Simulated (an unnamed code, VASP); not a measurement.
# One calculation of Zr3SiO, two programs

File INCAR:

```
SYSTEM = Zr3SiO
PREC = Accurate
ENCUT = 600
EDIFF = 1E-6
ISMEAR = 0
SIGMA = 0.1
LREAL = .FALSE.
LASPH = .TRUE.
NELM = 80
ALGO = Normal
ISIF = 3
LWAVE = .FALSE.
LCHARG = .FALSE.
GGA = PE
IBRION = 2
NSW = 90
EDIFFG = -0.04
```

File KPOINTS:

```
Automatic mesh
0
G
  4 4 4
  0 0 0
```

POSCAR

```
Zr3SiO
1.0
    3.9302816100      0.0000000000      0.0000000000
    0.0000000000      3.9302816100      0.0000000000
    0.0000000000      0.0000000000      4.0408669800
Zr Si O
3 1 1
Direct
    0.0000000000      0.5000000000      0.0642205400
    0.5000000000      0.0000000000      0.0642205400
    0.0000000000      0.0000000000      0.5489717700
    0.0000000000      0.0000000000      0.1000427000
    0.5000000000      0.5000000000      0.5825414700
```

Input for the unnamed code:

```yaml
crystal:
  lattice:
    - [3.93028161, 0.0, 0.0]
    - [0.0, 3.93028161, 0.0]
    - [0.0, 0.0, 4.04086698]
  atoms:
    - { symbol: Zr, position: [0.0, 0.5, 0.06422054] }
    - { symbol: Zr, position: [0.5, 0.0, 0.06422054] }
    - { symbol: Zr, position: [0.0, 0.0, 0.54897177] }
    - { symbol: Si, position: [0.0, 0.0, 0.1000427] }
    - { symbol: O, position: [0.5, 0.5, 0.58254147] }
basis:
  ecutwfc: 420
kpoints:
  mp_grid: { grid: [4, 4, 4] }
hamiltonian:
  xc: pbe
scf:
  occupations: { method: gaussian, width: 0.1 }
  lower_state_search: "off"
output:
  forces: true
  stress: true
  eigenvalues: true
relax:
  adjacent_minimum: "off"
  f_tol: 0.04
  max_steps: 70
  cell: { stress_tol: 0.4 }
```

Change from the starting cell: species swapped into the BaTiO3 type (P4mm, No. 99).

Alike in both runs: task relaxation of cell and atoms; functional PBE; k mesh 4 × 4 × 4; occupations gaussian, width 0.1 eV; no spin polarisation.

|  | VASP | unnamed code |
| --- | --- | --- |
| version | VASP 6.6.1 | unnamed code |
| potentials or method | VASP PAW PBE potentials, release 64 (Zr_sv, Si, O), cutoff 600 eV | scalar-relativistic, plane waves, PAW |
| valence electrons in the cell | 46 | 46 |

```csv
,VASP,unnamed code,unnamed code less VASP
"gap on the k mesh at the Fermi level, each at its own relaxed structure (eV)",none,none,-
relaxed volume (Å³/atom),24.25,25.43,+1.173
relaxed cell length with the largest relative difference (Å),6.032,6.679,+0.6468
```

A gap of «none» marks a metal or a gap that the smearing closes. One of these differences is far larger than is usual between the two programs; its cause wasn't traced.

The k mesh is coarse, so the values compare programs but aren't converged. Noted on VASP's run: the volume moved by over 15 %.

How long it took:

- unnamed code: 135 s of wall time on 1 thread of an Arm Neoverse V1, started by `dft run input.yaml --threads 1 --pin off --max-ram 2560MiB --backend cpu --events-out ev --progress --plain --runs-dir out`.

Each time is that of a single run on a shared host, so it is rough. The unnamed code's time covers its whole relaxation, of 25 steps. The unnamed code was a development build. These times show the scale of the cost.
